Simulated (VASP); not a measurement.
# Mg3Si2N (P4/mmm) in VASP: a series of runs

Runs on Mg3Si2N. Level: PBE. Tasks: relaxation of cell and atoms.

All numbers are computed with VASP 6.6.1; they aren't measurements. Logs are shortened: lines on timing, memory, paths and dates and some standing lists are left out, and cuts for length are marked.

**1. The cell of the first run**

It takes space group P4/mmm (No. 123, tetragonal). The conventional cell has a = 2.804 Å, b = 2.804 Å, c = 11.144 Å, α = 90.00°, β = 90.00°, γ = 90.00°. Within 3.7 Å of Mg (site symmetry 4/mmm) lie 4 Mg at 2.80 Å and 8 Si at 2.89 Å. Mg (site symmetry 4mm) has 4 N at 2.34 Å and 5 Mg at 2.47 to 2.80 Å and 4 Si at 2.99 Å within 3.1 Å. Si (site symmetry 4mm) has 4 Si at 2.80 Å and 8 Mg at 2.89 to 2.99 Å and 1 N at 3.47 Å within 3.7 Å. N (site symmetry 4/mmm) has 8 Mg at 2.34 Å and 4 N at 2.80 Å within 3.1 Å.

The cell was generated, and may not be a known phase.

**2. Relaxation of cell and atoms, PBE**

Contents of INCAR:

```
SYSTEM = Mg3Si2N
PREC = Accurate
ENCUT = 600
EDIFF = 1E-6
ISMEAR = 0
SIGMA = 0.1
LREAL = .False.
LASPH = .True.
NELM = 60
ALGO = Normal
ISIF = 3
LWAVE = .False.
LCHARG = .False.
GGA = PE
IBRION = 2
NSW = 100
EDIFFG = -0.01
```

Contents of KPOINTS:

```
regular mesh
0
Gamma
  14 14 4
  0 0 0
```

Contents of POSCAR:

```
Mg3Si2N
1.0
    2.8043877898      0.0000000000      0.0000000000
    0.0000000000      2.8043877898      0.0000000000
    0.0000000000      0.0000000000     11.1435105427
Mg Si N
3 2 1
Direct
    0.0000000000      0.0000000000      0.0000000000
    0.0000000000      0.0000000000      0.6106369393
    0.0000000000      0.0000000000      0.3893630607
    0.5000000000      0.5000000000      0.8110738573
    0.5000000000      0.5000000000      0.1889261427
    0.5000000000      0.5000000000      0.5000000000
```

Potentials or basis: VASP PAW PBE potentials, release 64 (Mg, Si, N).

The run is started by

```console
$ cat potpaw_PBE.64/Mg/POTCAR potpaw_PBE.64/Si/POTCAR potpaw_PBE.64/N/POTCAR > POTCAR
$ mpirun -np 1 vasp_std > vasp.out
```

OUTCAR:

```text
SYSTEM = Mg3Si2N
   PREC = Accurate
   ENCUT = 600
   EDIFF = 1E-6
   ISMEAR = 0
   LREAL = .False.
   LASPH = .True.
   NELM = 60
   ISIF = 3
   GGA = PE
   IBRION = 2
   NSW = 100
   EDIFFG = -0.01

 ion  position               nearest neighbor table
   1  0.000  0.000  0.000-   4 2.89   5 2.89   4 2.89   5 2.89   4 2.89   5 2.89   4 2.89   5 2.89

   2  0.000  0.000  0.611-   6 2.34   6 2.34   6 2.34   6 2.34   3 2.47   4 2.99   4 2.99   4 2.99
                             4 2.99
   3  0.000  0.000  0.389-   6 2.34   6 2.34   6 2.34   6 2.34   2 2.47   5 2.99   5 2.99   5 2.99
                             5 2.99
   4  0.500  0.500  0.811-   1 2.89   1 2.89   1 2.89   1 2.89   2 2.99   2 2.99   2 2.99   2 2.99

   5  0.500  0.500  0.189-   1 2.89   1 2.89   1 2.89   1 2.89   3 2.99   3 2.99   3 2.99   3 2.99

   6  0.500  0.500  0.500-   2 2.34   3 2.34   2 2.34   3 2.34   2 2.34   3 2.34   2 2.34   3 2.34

  LATTYP: Found a simple tetragonal cell.
 ALAT       =     2.8043877898
 C/A-ratio  =     3.9735982959

  Lattice vectors:

 A1 = (   2.8043877898,   0.0000000000,   0.0000000000)
 A2 = (   0.0000000000,   2.8043877898,   0.0000000000)
 A3 = (   0.0000000000,   0.0000000000,  11.1435105427)

Analysis of symmetry for initial positions (statically):
=====================================================================
 Subroutine PRICEL returns:
 Original cell was already a primitive cell.

 Routine SETGRP: Setting up the symmetry group for a
 simple tetragonal supercell.

 Subroutine GETGRP returns: Found 16 space group operations
 (whereof 16 operations were pure point group operations)
 out of a pool of 16 trial point group operations.

The static configuration has the point symmetry D_4h.

Analysis of symmetry for dynamics (positions and initial velocities):
=====================================================================
 Subroutine PRICEL returns:
 Original cell was already a primitive cell.

 Routine SETGRP: Setting up the symmetry group for a
 simple tetragonal supercell.

 Subroutine GETGRP returns: Found 16 space group operations
 (whereof 16 operations were pure point group operations)
 out of a pool of 16 trial point group operations.

The dynamic configuration has the point symmetry D_4h.

 Subroutine INISYM returns: Found 16 space group operations
 (whereof 16 operations are pure point group operations),
 and found     1 'primitive' translations

----------------------------------------------------------------------------------------

                                     Primitive cell

[... 122 lines left out ...]
   LORBIT       =      0    0 simple, 1 ext, 2 COOP (PROOUT), +10 PAW based schemes
   GGA     = PE    functional components
   LHFCALC =     F    Hartree Fock is set to
   AEXX    =    0.0000 exact exchange contribution
   IVDW    =     0    specifies the selected vdW correction
   LEPSILON=     F    determine dielectric tensor
   LRPA    =     F    only Hartree local field effects (RPA)
 conjugate gradient relaxation of ions
 non-spin polarized calculation
 Gauss-broadening in eV      SIGMA  =   0.10
  energy-cutoff  :      600.00
  volume of cell :       87.64
 maximum number of plane-waves:      2973
 NGX is ok and might be reduce to    24

--------------------------------------- Ionic step        1  -------------------------------------------

 number of electron      19.0000001 magnetization

 Free energy of the ion-electron system (eV)
  ---------------------------------------------------
  ext. energy  EPLUGINS =         0.00000000
  ---------------------------------------------------
  free energy    TOTEN  =       -23.30087680 eV

  energy without entropy =      -23.28740262  energy(sigma->0) =      -23.29413971

------------------------ aborting loop because EDIFF is reached ----------------------------------------

  FORCE on cell =-STRESS in cart. coord.  units (eV):
  Direction    XX          YY          ZZ          XY          YZ          ZX
  --------------------------------------------------------------------------------------
  -------------------------------------------------------------------------------------
  Total        0.2343203      0.2343203     -0.5077430      0.0000000      0.0000000      0.0000000
  in kB        4.2837319      4.2837319     -9.2823171      0.0000000      0.0000000      0.0000000
  external PRESSURE =      -0.2382844 kB  Pullay stress =       0.0000000 kB
[... 187 lines left out ...]
--------------------------------------- Ionic step        6  -------------------------------------------

 number of electron      19.0000001 magnetization

 Free energy of the ion-electron system (eV)
  ---------------------------------------------------
  ext. energy  EPLUGINS =         0.00000000
  ---------------------------------------------------
  free energy    TOTEN  =       -23.30545843 eV

  energy without entropy =      -23.29172423  energy(sigma->0) =      -23.29859133

 E-fermi :   6.1121     XC(G=0): -10.2288

 val. band max:        6.0939970163   @ k =   0.4286   0.0000   0.2500
 cond. band min:       6.1190881842   @ k =   0.2143   0.2143   0.5000
 fundamental gap:      0.0250911679
 Fermi energy:         6.1121240458

 k-point     1 :       0.0000    0.0000    0.0000
  band No.  band energies     occupation
      1      -8.4382      2.00000
      2      -5.1595      2.00000
      3      -4.7189      2.00000
      4      -0.2668      2.00000
      5       0.2049      2.00000
      6       3.8443      2.00000
      7       5.8793      1.99901
      8       5.9025      1.99697
      9       5.9025      1.99697
     10      10.9517      0.00000
     11      11.1327      0.00000
     12      11.4394      0.00000
     13      11.4394      0.00000
[... 354 lines left out ...]
  band No.  band energies     occupation
      1      -6.9248      2.00000
      2      -2.1364      2.00000
      3      -1.7113      2.00000
      4       1.6216      2.00000
      5       2.6191      2.00000
      6       2.7735      2.00000
      7       3.2839      2.00000
      8       3.6597      2.00000
      9       4.3033      2.00000
     10       5.7755      2.00000
     11       8.0374      0.00000
     12       8.2786      0.00000
     13       8.5187      0.00000

 [... further k-points ...]

------------------------ aborting loop because EDIFF is reached ----------------------------------------

  FORCE on cell =-STRESS in cart. coord.  units (eV):
  Direction    XX          YY          ZZ          XY          YZ          ZX
  --------------------------------------------------------------------------------------
  -------------------------------------------------------------------------------------
  Total        0.0348773      0.0348773     -0.0003971      0.0000000     -0.0000000      0.0000000
  in kB        0.6374859      0.6374859     -0.0072586      0.0000000     -0.0000000      0.0000000
  external PRESSURE =       0.4225710 kB  Pullay stress =       0.0000000 kB
[... 21 lines left out ...]
  FREE ENERGIE OF THE ION-ELECTRON SYSTEM (eV)
  ---------------------------------------------------
  free  energy   TOTEN  =       -23.3054584316 eV

  energy  without entropy=      -23.2917242314  energy(sigma->0) =      -23.29859133

 reached required accuracy - stopping structural energy minimisation
```

Run time: 4.1 min. Hardware: 1 thread of AMD EPYC 9R45 (Zen 5), shared host; peak memory 0.32 GiB.

Results:

```yaml
Free_energy: -23.3055 eV
Relaxed_volume: 14.61 Å³/atom
Relaxed_cell: a = 2.811 Å, b = 2.811 Å, c = 11.090 Å, α = 90.00°, β = 90.00°, γ = 90.00°
Space_group_after_relaxing_to_0.1_Å: P4/mmm (No. 123)
Energy_gained_by_relaxing: 0.8 meV/atom
Ionic_steps: 6
Pressure_after_relaxing: 0.0 GPa
Largest_force_after_relaxing: 0.007 eV/Å
Band_gap_on_the_k_mesh: zero (an odd number of electrons rules out a gap without spin polarisation)
```

Forces on the atoms (eV/Å):
```
Mg   0.000  0.000  0.000
Mg   0.000  0.000  0.007
Mg   0.000  0.000 -0.007
Si   0.000  0.000 -0.004
Si   0.000  0.000  0.004
N    0.000  0.000  0.000
```

The path:
```tsv
step	energy change (eV)	largest force (eV/Å)	pressure (GPa)	volume (Å³)
1	0.0000	0.1126	-0.02	87.64
2	-0.0031	0.0815	0.08	87.61
3	-0.0031	0.0756	0.09	87.60
4	-0.0039	0.0542	-0.01	87.71
5	-0.0044	0.0136	-0.19	87.92
6	-0.0046	0.0072	0.04	87.66
```

Final structure:
```cif
data_structure
_symmetry_space_group_name_H-M 'P 1'
_symmetry_Int_Tables_number 1
_cell_length_a 2.8114
_cell_length_b 2.8114
_cell_length_c 11.0899
_cell_angle_alpha 90.000
_cell_angle_beta 90.000
_cell_angle_gamma 90.000
_cell_volume 87.66
loop_
_atom_site_label
_atom_site_type_symbol
_atom_site_fract_x
_atom_site_fract_y
_atom_site_fract_z
_atom_site_occupancy
Mg1 Mg 0.00000 0.00000 0.00000 1
Mg2 Mg 0.00000 0.00000 0.61051 1
Mg3 Mg 0.00000 0.00000 0.38949 1
Si1 Si 0.50000 0.50000 0.81317 1
Si2 Si 0.50000 0.50000 0.18683 1
N1 N 0.50000 0.50000 0.50000 1
```

Caveat: an odd number of electrons without spin polarisation forces a metal; a magnetic or distorted state may lie lower.

**3. Relaxation of cell and atoms, PBE, collinear spin, ferromagnetic start**

This run uses another cell than the first one, of 17.55 Å³/atom.

Contents of INCAR:

```
SYSTEM = Mg3Si2N
PREC = Accurate
ENCUT = 600
EDIFF = 1E-7
ISMEAR = 0
SIGMA = 0.1
LREAL = .False.
LASPH = .True.
NELM = 150
ALGO = Normal
ISIF = 3
LWAVE = .False.
LCHARG = .False.
ISPIN = 2
MAGMOM = 0 0 0 0 0 1
LORBIT = 11
GGA = PE
IBRION = 2
NSW = 90
EDIFFG = -0.04
```

Contents of KPOINTS:

```
Automatic mesh
0
Gamma
  6 6 2
  0 0 0
```

Contents of POSCAR:

```
Mg3Si2N
1.0
    3.1579732400      0.0000000000      0.0000000000
    0.0000000000      3.1579732400      0.0000000000
    0.0000000000      0.0000000000     10.5564967100
Mg Si N
3 2 1
Direct
    0.0000000000      0.0000000000      0.0000000000
    0.0000000000      0.0000000000      0.7145522800
    0.0000000000      0.0000000000      0.2854477200
    0.5000000000      0.5000000000      0.8473602500
    0.5000000000      0.5000000000      0.1526397500
    0.5000000000      0.5000000000      0.5000000000
```

Potentials or basis: VASP PAW PBE potentials, release 64 (Mg, Si, N).

The run is started by

```console
$ cat potpaw_PBE.64/Mg/POTCAR potpaw_PBE.64/Si/POTCAR potpaw_PBE.64/N/POTCAR > POTCAR
$ mpirun -np 1 vasp_std > vasp.out
```

It took 18 min on 1 thread of AMD EPYC 9R45 (Zen 5), shared host; peak memory 0.33 GiB.

Results (log left out):

```yaml
Free_energy: -23.4863 eV
Relaxed_volume: 14.57 Å³/atom
Relaxed_cell: a = 2.804 Å, b = 2.804 Å, c = 11.122 Å, α = 90.00°, β = 90.00°, γ = 90.00°
Space_group_after_relaxing_to_0.1_Å: P4/mmm (No. 123)
Energy_gained_by_relaxing: 834.7 meV/atom
Ionic_steps: 32
Pressure_after_relaxing: 0.0 GPa
Largest_force_after_relaxing: 0.008 eV/Å
Net_moment: 0.00 μB per cell
Valence_electrons_inside_the_program's_atomic_spheres: Mg 0.40, 0.37 (each value once); Si 1.58; N 3.59
```

Forces on the atoms (eV/Å):
```
Mg   0.000  0.000  0.000
Mg   0.000  0.000  0.008
Mg   0.000  0.000 -0.008
Si   0.000  0.000 -0.006
Si   0.000  0.000  0.006
N    0.000  0.000  0.000
```

Step by step:
```tsv
step	energy change (eV)	largest force (eV/Å)	pressure (GPa)	volume (Å³)
1	0.0000	2.5627	3.74	105.28
2	-0.5721	1.8535	-2.14	111.64
3	-0.8054	1.5860	-5.88	117.54
4	-0.7686	1.1290	-10.48	129.93
5	-0.8712	1.4125	-8.14	122.36
6	-1.3022	1.4725	-8.57	119.47
7	-2.5717	1.2818	-8.74	111.01
8	0.0194	10.6957	3.64	95.00
9	-2.7456	1.1460	-8.18	108.60
10	-3.0685	1.2050	-4.95	101.69
11	-3.1135	0.5173	-6.55	104.26
12	-3.1287	0.5180	-6.15	103.52
13	-3.4594	0.9696	-2.26	95.78
14	-3.5413	1.1718	1.02	91.27
15	-3.5470	1.3050	2.04	89.95
16	-3.8342	1.2342	1.94	88.63
17	-4.0962	0.8698	2.43	87.12
18	-4.5773	1.5864	4.22	83.87
19	-3.4722	3.0610	15.54	76.58
20	-4.5952	1.8630	5.25	82.65
21	-4.7297	1.6243	3.32	83.98
22	-4.7876	1.3170	1.89	85.18
23	-4.7896	1.2286	1.48	85.61
24	-4.9059	0.8139	0.71	86.42
25	-4.9889	0.2510	-0.35	87.83
26	-4.9902	0.2917	-0.25	87.65
27	-4.9903	0.2828	-0.27	87.69
28	-4.9988	0.2176	-0.12	87.53
29	-5.0053	0.0935	0.19	87.23
30	-5.0073	0.0571	0.04	87.40
31	-5.0081	0.0482	-0.15	87.60
32	-5.0084	0.0084	-0.01	87.43
```

Final structure:
```xyz
6
Lattice="2.8037 0.0000 0.0000 0.0000 2.8037 0.0000 0.0000 0.0000 11.1222" Properties=species:S:1:pos:R:3 pbc="T T T"
Mg    0.0000    0.0000    0.0000
Mg    0.0000    0.0000    6.7916
Mg    0.0000    0.0000    4.3306
Si    1.4018    1.4018    9.0257
Si    1.4018    1.4018    2.0965
N     1.4018    1.4018    5.5611
```

Levels at points of the mesh, in eV from the Fermi level:
Spin up:
| k point | band 5 | band 6 | band 7 | band 8 | band 9 | band 10 | band 11 | band 12 | band 13 | band 14 |
| --- | --- | --- | --- | --- | --- | --- | --- | --- | --- | --- |
| (0.00, 0.00, 0.00) | -6.01 | -2.38 | -0.34 | -0.32 | -0.32 | 4.78 | 5.37 | 5.37 | 5.57 | 5.57 |
| (0.50, 0.00, 0.00) | -5.41 | -5.33 | -3.42 | -2.94 | -0.50 | -0.11 | 0.29 | 0.64 | 3.27 | 5.18 |
| (0.50, 0.50, 0.00) | -3.37 | -2.71 | -2.71 | -2.44 | -2.44 | -1.60 | 0.55 | 0.84 | 1.28 | 2.68 |
| (0.00, 0.00, 0.50) | -4.48 | -3.99 | -0.32 | -0.32 | 1.36 | 2.58 | 5.36 | 5.36 | 5.58 | 5.58 |
| (0.50, 0.00, 0.50) | -5.78 | -5.02 | -3.96 | -1.63 | -1.26 | -0.91 | 0.29 | 1.48 | 3.64 | 4.37 |
| (0.50, 0.50, 0.50) | -3.08 | -2.79 | -2.79 | -2.35 | -2.35 | -1.92 | 0.88 | 1.11 | 1.21 | 2.09 |
Spin down:
| k point | band 6 | band 7 | band 8 | band 9 | band 10 | band 11 | band 12 | band 13 |
| --- | --- | --- | --- | --- | --- | --- | --- | --- |
| (0.00, 0.00, 0.00) | -2.38 | -0.34 | -0.32 | -0.32 | 4.78 | 5.37 | 5.37 | 5.57 |
| (0.50, 0.00, 0.00) | -5.33 | -3.42 | -2.94 | -0.50 | -0.11 | 0.29 | 0.64 | 3.27 |
| (0.50, 0.50, 0.00) | -2.71 | -2.71 | -2.44 | -2.44 | -1.60 | 0.55 | 0.84 | 1.28 |
| (0.00, 0.00, 0.50) | -3.99 | -0.32 | -0.32 | 1.36 | 2.58 | 5.36 | 5.36 | 5.58 |
| (0.50, 0.00, 0.50) | -5.02 | -3.96 | -1.63 | -1.26 | -0.91 | 0.29 | 1.48 | 3.64 |
| (0.50, 0.50, 0.50) | -2.79 | -2.79 | -2.35 | -2.35 | -1.92 | 0.88 | 1.11 | 1.21 |

Caveat: the volume moved by over 15 % at a fixed basis, so the end points are rough.

The gap in the log of VASP goes by the Fermi energy; the results here count the filled bands.